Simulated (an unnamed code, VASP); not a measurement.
One calculation of N, two programs

```
N
1.0
     3.33868    0.00000    0.00000
    -1.66934    2.89138    0.00000
     0.00000    0.00000    5.89000
N
2
Direct
  0.33333 0.66667 0.25000
  0.66667 0.33333 0.75000
```

Change from the starting cell: strain -0.080 along x and y, +0.000 along z, atoms carried along.

Alike in both runs: task single point; functional LDA; k mesh 15 × 15 × 8; occupations gaussian, width 0.15 eV; no spin polarisation.

|  | VASP | unnamed code |
| --- | --- | --- |
| version | VASP 6.6.1 | unnamed code |
| potentials or method | VASP PAW LDA potentials, release 64 (N) | scalar-relativistic, plane waves, PAW |
| plane-wave cutoff (eV) | 520 | 420 |
| valence electrons in the cell | 10 | 10 |

|  | VASP | unnamed code | unnamed code less VASP |
| --- | --- | --- | --- |
| gap on the k mesh at the Fermi level (eV) | none | none | - |
| pressure (GPa) | -12.1 | -12.0 | +0.11 |
| traceless stress, the component that is largest in VASP (GPa) | 2.10 | 2.13 | +0.028 |

LDA's correlation is that of Perdew and Zunger in VASP and of Perdew and Wang (1992) in the unnamed code. A gap of «none» marks a metal or a gap that the smearing closes.
